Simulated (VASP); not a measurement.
# BN in VASP: notebook

BN is run at these levels: PBE+D3(BJ); tasks: single point.

Program: VASP 6.6.1. These are calculated values, not measurements. Logs are shortened: lines on timing, memory, paths and dates and some standing lists are left out, and cuts for length are marked.

### 1 The cell of the first run

The cell holds a slab with vacuum, 2 atoms: a = 2.320 Å, b = 2.320 Å, c = 28.000 Å, α = 90.00°, β = 90.00°, γ = 120.00°.

### 2 Single point, PBE+D3(BJ)

INCAR

```
SYSTEM = BN
PREC     = Accurate       ! precision mode
ENCUT    = 520            ! plane-wave cutoff, eV
EDIFF    = 1E-6           ! SCF threshold, eV
ISMEAR   = 0              ! smearing method
SIGMA    = 0.02           ! smearing width, eV
LREAL    = .FALSE.        ! projectors in reciprocal space
LASPH    = .TRUE.         ! aspherical terms in the spheres
NELM     = 120            ! most SCF steps
ALGO     = Normal         ! electronic algorithm
ISIF     = 2              ! what is computed and relaxed
LWAVE    = .FALSE.        ! write WAVECAR
LCHARG   = .FALSE.        ! write CHGCAR
LDIPOL   = .TRUE.       
IDIPOL   = 3            
DIPOL    = 0.5 0.5 0.500
GGA      = PE             ! functional
IVDW     = 12             ! dispersion correction
NBANDS   = 11             ! bands
GGA_COMPAT= .FALSE.      
NELMDL   = -8
```

KPOINTS

```
Automatic mesh
0
G
  12 12 1
  0 0 0
```

POSCAR

```
BN
1.0
    2.3200000000      0.0000000000      0.0000000000
   -1.1600000000      2.0091789368      0.0000000000
    0.0000000000      0.0000000000     28.0000000000
B N
1 1
Direct
    0.3333333333      0.6666666667      0.5000000000
    0.6666666667      0.3333333333      0.5000000000
```

Potentials or basis: VASP PAW PBE potentials, release 64 (B, N).

On the command line:

```bash
$ cat potpaw_PBE.64/B/POTCAR potpaw_PBE.64/N/POTCAR > POTCAR
$ mpirun -np 1 vasp_std > vasp.out
```

OUTCAR:

```text
SYSTEM = BN
   PREC = Accurate
   ENCUT = 520
   EDIFF = 1E-6
   ISMEAR = 0
   LREAL = .FALSE.
   LASPH = .TRUE.
   NELM = 120
   ISIF = 2
   GGA = PE
   IVDW = 12
   NELMDL = -8
 IVDW          = 12

 ion  position               nearest neighbor table
   1  0.333  0.667  0.500-   2 1.34   2 1.34   2 1.34
   2  0.667  0.333  0.500-   1 1.34   1 1.34   1 1.34

  LATTYP: Found a hexagonal cell.
 ALAT       =     2.3200000000
 C/A-ratio  =    12.0689655172

  Lattice vectors:

 A1 = (   2.3200000000,   0.0000000000,   0.0000000000)
 A2 = (  -1.1600000000,   2.0091789368,   0.0000000000)
 A3 = (   0.0000000000,   0.0000000000,  28.0000000000)

Analysis of symmetry for initial positions (statically):
=====================================================================
 Subroutine PRICEL returns:
 Original cell was already a primitive cell.

 Routine SETGRP: Setting up the symmetry group for a
 hexagonal supercell.

 Subroutine GETGRP returns: Found 12 space group operations
 (whereof 12 operations were pure point group operations)
 out of a pool of 24 trial point group operations.

The static configuration has the point symmetry D_3h.

Analysis of symmetry for dynamics (positions and initial velocities):
=====================================================================
 Subroutine PRICEL returns:
 Original cell was already a primitive cell.

 Routine SETGRP: Setting up the symmetry group for a
 hexagonal supercell.

 Subroutine GETGRP returns: Found 12 space group operations
 (whereof 12 operations were pure point group operations)
 out of a pool of 24 trial point group operations.

The dynamic configuration has the point symmetry D_3h.

 Subroutine INISYM returns: Found 12 space group operations
 (whereof 12 operations are pure point group operations),
 and found     1 'primitive' translations

----------------------------------------------------------------------------------------

                                     Primitive cell

  volume of cell :     130.5163

  direct lattice vectors                    reciprocal lattice vectors
     2.320000000  0.000000000  0.000000000     0.431034483  0.248857875  0.000000000
    -1.160000000  2.009178937  0.000000000     0.000000000  0.497715749  0.000000000
     0.000000000  0.000000000 28.000000000     0.000000000  0.000000000  0.035714286

  length of vectors
     2.320000000  2.320000000 28.000000000     0.497715749  0.497715749  0.035714286

  position of ions in fractional coordinates (direct lattice)
     0.333333333  0.666666667  0.500000000
     0.666666667  0.333333333  0.500000000

  ion indices of the primitive-cell ions
   primitive index   ion index
                 1           1
                 2           2

----------------------------------------------------------------------------------------

 KPOINTS: Automatic mesh

Automatic generation of k-mesh.
 Grid dimensions read from file:
 generate k-points for:   12   12    1

 Generating k-lattice:

  Cartesian coordinates                     Fractional coordinates (reciprocal lattice)
     0.035919540  0.020738156  0.000000000     0.083333333  0.000000000  0.000000000
     0.000000000  0.041476312  0.000000000     0.000000000  0.083333333  0.000000000
     0.000000000  0.000000000  0.035714286     0.000000000  0.000000000  1.000000000

  Length of vectors
     0.041476312  0.041476312  0.035714286

  Shift w.r.t. Gamma in fractional coordinates (k-lattice)
     0.000000000  0.000000000  0.000000000

 Subroutine IBZKPT returns following result:
 ===========================================

 Found     19 irreducible k-points:

 Following reciprocal coordinates:
            Coordinates               Weight
  0.000000  0.000000  0.000000      1.000000
  0.083333  0.000000  0.000000      6.000000
  0.166667  0.000000  0.000000      6.000000
  0.250000  0.000000  0.000000      6.000000
  0.333333  0.000000  0.000000      6.000000
  0.416667  0.000000  0.000000      6.000000
[... 11 lines left out ...]
  0.333333  0.250000  0.000000     12.000000
  0.333333  0.333333  0.000000      2.000000
   k-points           NKPTS =     19   k-points in BZ     NKDIM =     19   number of bands    NBANDS=     11
   number of dos      NEDOS =    301   number of ions     NIONS =      2
   total plane-waves  NPLWV =  68040
   dimension x,y,z NGX =    18 NGY =   18 NGZ =  210
   dimension x,y,z NGXF=    36 NGYF=   36 NGZF=  420
   ions per type =               1   1
   NGX,Y,Z   is equivalent  to a cutoff of  12.90, 12.90, 12.47 a.u.
   NGXF,Y,Z  is equivalent  to a cutoff of  25.80, 25.80, 24.94 a.u.
 SYSTEM =  BN
   PREC   = accura    normal or accurate (medium, high low for compatibility)
   ISTART =      0    job   : 0-new  1-cont  2-samecut
   ICHARG =      2    charge: 1-file 2-atom 10-const
   ISPIN  =      1    spin polarized calculation?
   LNONCOLLINEAR =      F non collinear calculations
   LSORBIT =      F    spin-orbit coupling
   LASPH  =      T    aspherical Exc in radial PAW
   ENCUT  =  520.0 eV  38.22 Ry    6.18 a.u.   4.31  4.31 52.06*2*pi/ulx,y,z
   NELM   =    120;   NELMIN=  2; NELMDL= -8     # of ELM steps
   EDIFF  = 0.1E-05   stopping-criterion for ELM
   LREAL  =      F    real-space projection
   EDIFFG = 0.1E-04   stopping-criterion for IOM
   NSW    =      0    number of steps for IOM
   IBRION =     -1    ionic relax: 0-MD 1-quasi-New 2-CG
   NFREE  =      0    steps in history (QN), initial steepest desc. (CG)
   ISIF   =      2    stress and relaxation
   ISYM   =      2    0-nonsym 1-usesym 2-fastsym
   POTIM  = 0.5000    time-step for ionic-motion
   TEBEG  =    0.0;   TEEND  =   0.0 temperature during run
   PSTRESS=    0.0 pullay stress
   NELECT =       8.0000    total number of electrons
   NUPDOWN=      -1.0000    fix difference up-down
   EMIN   =  10.00;   EMAX   =-10.00  energy-range for DOS
   EFERMI =   0.00;   METHOD = LEGACY
   ISMEAR =     0;   SIGMA  =   0.02  broadening in eV -4-tet -1-fermi 0-gaus
   EFERMI_NEDOS =   21; number of points for ismear=-14 and -15
   IALGO  =     38    algorithm
   IMIX   =      4    mixing-type and parameters
     AMIX     =   0.40;   BMIX     =  1.00
     AMIX_MAG =   1.60;   BMIX_MAG =  1.00
  volume/ion in A,a.u.               =      65.26       440.38
  Fermi-wavevector in a.u.,A,eV,Ry     =   0.645481  1.219782  5.668804  0.416645
  Thomas-Fermi vector in A             =   1.713151
   LORBIT       =      0    0 simple, 1 ext, 2 COOP (PROOUT), +10 PAW based schemes
   GGA     = PE    functional components
   LHFCALC =     F    Hartree Fock is set to
   AEXX    =    0.0000 exact exchange contribution
   IVDW    =    12    specifies the selected vdW correction
   LEPSILON=     F    determine dielectric tensor
   LRPA    =     F    only Hartree local field effects (RPA)
 non-spin polarized calculation
 Gauss-broadening in eV      SIGMA  =   0.02
  energy-cutoff  :      520.00
  volume of cell :      130.52
 maximum number of plane-waves:      3603
 NGX is ok and might be reduce to    18
   NGX =  9   NGY =  9   NGZ =105

 number of electron       7.9999997 magnetization

 dipolmoment           0.000000      0.000000     -0.000000 electrons x Angstroem

 Free energy of the ion-electron system (eV)
  ---------------------------------------------------
  ext. energy  EPLUGINS =         0.00000000
  ---------------------------------------------------
  free energy    TOTEN  =       -16.73051416 eV

  energy without entropy =      -16.73051416  energy(sigma->0) =      -16.73051416

 E-fermi :  -4.2657     XC(G=0):  -1.5857

 val. band max:       -4.3771149001   @ k =   0.3333   0.3333   0.0000
 cond. band min:      -0.0351975634   @ k =   0.0000   0.0000   0.0000
 fundamental gap:      4.3419173367
 Fermi energy:        -4.2656818631

 k-point     1 :       0.0000    0.0000    0.0000
  band No.  band energies     occupation
      1     -23.4850      2.00000
      2     -10.9391      2.00000
      3      -5.3832      2.00000
      4      -5.3832      2.00000
      5      -0.0352      0.00000
      6       0.8111      0.00000
      7       1.0510      0.00000
      8       1.4315      0.00000
      9       1.6739      0.00000
     10       2.4198      0.00000
     11       2.7683      0.00000

 k-point     2 :       0.0833    0.0000    0.0000
  band No.  band energies     occupation
      1     -23.3286      2.00000
      2     -10.7221      2.00000
      3      -6.0063      2.00000
      4      -5.7128      2.00000
      5       0.2239      0.00000
      6       1.0637      0.00000
      7       1.3098      0.00000
      8       1.6876      0.00000
      9       1.9325      0.00000
     10       2.6736      0.00000
     11       3.0266      0.00000

 k-point     3 :       0.1667    0.0000    0.0000
  band No.  band energies     occupation
      1     -22.8659      2.00000
      2     -10.0794      2.00000
      3      -7.6000      2.00000
      4      -6.5055      2.00000
      5       0.9864      0.00000
      6       1.8163      0.00000
      7       2.0856      0.00000
      8       2.4539      0.00000
      9       2.7060      0.00000
     10       3.4299      0.00000
     11       3.7975      0.00000

 k-point     4 :       0.2500    0.0000    0.0000
  band No.  band energies     occupation
      1     -22.1222      2.00000
      2      -9.6533      2.00000
      3      -9.0422      2.00000
      4      -7.4119      2.00000
      5       2.2362      0.00000
      6       3.0276      0.00000
      7       3.3782      0.00000
      8       3.7150      0.00000
      9       3.9915      0.00000
     10       4.6391      0.00000
     11       5.0743      0.00000

 k-point     5 :       0.3333    0.0000    0.0000
  band No.  band energies     occupation
      1     -21.1640      2.00000
      2     -11.7381      2.00000
      3      -8.1826      2.00000
      4      -7.6928      2.00000
      5       3.6358      0.00000
      6       3.9574      0.00000
      7       5.1860      0.00000
      8       5.1871      0.00000
      9       5.6862      0.00000
     10       5.7837      0.00000
     11       6.6714      0.00000
[... 141 lines left out ...]
 k-point    16 :       0.4167    0.1667    0.0000
  band No.  band energies     occupation
      1     -19.3542      2.00000
      2     -13.9726      2.00000
      3     -10.2671      2.00000
      4      -5.0773      2.00000
      5       0.9809      0.00000
      6       9.0696      0.00000
      7       9.7683      0.00000
      8       9.8181      0.00000
      9      10.8975      0.00000
     10      11.0419      0.00000
     11      11.1386      0.00000

 k-point    17 :       0.2500    0.2500    0.0000
  band No.  band energies     occupation
      1     -19.8595      2.00000
      2     -12.8322      2.00000
      3     -10.6410      2.00000
      4      -5.8456      2.00000
      5       2.2176      0.00000
      6       6.7132      0.00000
      7       7.6909      0.00000
      8       8.0315      0.00000
      9       8.3687      0.00000
     10       8.6189      0.00000
     11       9.2745      0.00000

 k-point    18 :       0.3333    0.2500    0.0000
  band No.  band energies     occupation
      1     -19.1520      2.00000
      2     -13.6383      2.00000
      3     -11.2448      2.00000
      4      -4.8037      2.00000
      5       1.1528      0.00000
      6       9.0491      0.00000
      7       9.0689      0.00000
      8      10.6123      0.00000
      9      10.6782      0.00000
     10      11.1250      0.00000
     11      11.1806      0.00000

 k-point    19 :       0.3333    0.3333    0.0000
  band No.  band energies     occupation
      1     -18.8654      2.00000
      2     -13.7032      2.00000
      3     -11.7722      2.00000
      4      -4.3771      2.00000
      5       0.8856      0.00000
      6       8.7130      0.00000
      7      10.8098      0.00000
      8      11.6915      0.00000
      9      12.0402      0.00000
     10      12.9419      0.00000
     11      13.2691      0.00000

------------------------ aborting loop because EDIFF is reached ----------------------------------------

 vacuum level on the upper side and lower side of the slab       (xc-potential included)        -0.010        -0.010

 Edisp (eV)   -0.17230

 E8    (eV) :    -0.0551

  FORCE on cell =-STRESS in cart. coord.  units (eV):
  Direction    XX          YY          ZZ          XY          YZ          ZX
  --------------------------------------------------------------------------------------
  -------------------------------------------------------------------------------------
  Total      11.45775    11.45775    -0.02608     0.00000    -0.00000    -0.00000
  in kB     140.65179   140.65179    -0.32018     0.00000    -0.00000    -0.00000
  external pressure =       93.66 kB  Pullay stress =        0.00 kB

 VOLUME and BASIS-vectors are now :
 -----------------------------------------------------------------------------
  energy-cutoff  :      520.00
  volume of cell :      130.52
      direct lattice vectors                 reciprocal lattice vectors
     2.320000000  0.000000000  0.000000000     0.431034483  0.248857875  0.000000000
    -1.160000000  2.009178937  0.000000000     0.000000000  0.497715749  0.000000000
     0.000000000  0.000000000 28.000000000     0.000000000  0.000000000  0.035714286

 POSITION                                       TOTAL-FORCE (eV/Angst)
 -----------------------------------------------------------------------------------
     -0.00000      1.33945     14.00000        -0.000000      0.000000      0.000000
      1.16000      0.66973     14.00000         0.000000      0.000000      0.000000
 -----------------------------------------------------------------------------------
    total drift:                               -0.000001      0.000000      0.000000

  FREE ENERGIE OF THE ION-ELECTRON SYSTEM (eV)
  ---------------------------------------------------
  free  energy   TOTEN  =       -16.9028100894 eV

  energy  without entropy=      -16.9028100894  energy(sigma->0) =      -16.90281009

 vacuum level on the upper side and lower side of the slab         1.027         1.027
```

Wall time 37 s (1 thread of AMD EPYC 7R13 (Zen 3), shared host); peak memory 0.22 GiB.

Results:

* Free energy: -16.9028 eV
* Band gap on the k mesh: 4.34 eV (least direct gap 5.26 eV)
* Dispersion energy per atom: -0.086 eV

### 3 Single point, PBE+D3(BJ)

This run uses another cell than the first one.

INCAR

```
SYSTEM = BN
PREC = Accurate ; ENCUT = 520
EDIFF = 1E-6 ; ISMEAR = 0
SIGMA = 0.02 ; LREAL = .False.
LASPH = .True. ; NELM = 120
ALGO = Normal ; ISIF = 2
LWAVE = .False. ; LCHARG = .False.
LDIPOL = .True. ; IDIPOL = 3
DIPOL = 0.5 0.5 0.500 ; GGA = PE
IVDW = 12 ; NBANDS = 11
GGA_COMPAT = .False. ; NELMDL = -8
```

KPOINTS

```
regular mesh
0
Gamma
  12 12 1
  0 0 0
```

POSCAR

```
BN
1.0
    2.3680000000      0.0000000000      0.0000000000
   -1.1840000000      2.0507481562      0.0000000000
    0.0000000000      0.0000000000     28.0000000000
B N
1 1
Direct
    0.3333333333      0.6666666667      0.5000000000
    0.6666666667      0.3333333333      0.5000000000
```

Potentials or basis: VASP PAW PBE potentials, release 64 (B, N).

On the command line:

```bash
$ cat potpaw_PBE.64/B/POTCAR potpaw_PBE.64/N/POTCAR > POTCAR
$ mpirun -np 1 vasp_std > vasp.out
```

It took 40 s on 1 thread of AMD EPYC 7R13 (Zen 3), shared host; peak memory 0.22 GiB.

The run converged. Its results:

- Free energy: -17.3054 eV
- Band gap on the k mesh: 4.45 eV (least direct gap 5.11 eV)
- Dispersion energy per atom: -0.085 eV

Levels at points of the mesh, in eV from the valence-band top:
```tsv
k point	band 2	band 3	band 4	band 5	band 6	band 7
(0.00, 0.00, 0.00)	-6.18	-1.11	-1.11	4.45	5.30	5.55
(0.50, 0.00, 0.00)	-9.58	-4.39	-1.09	5.11	11.41	13.18
```
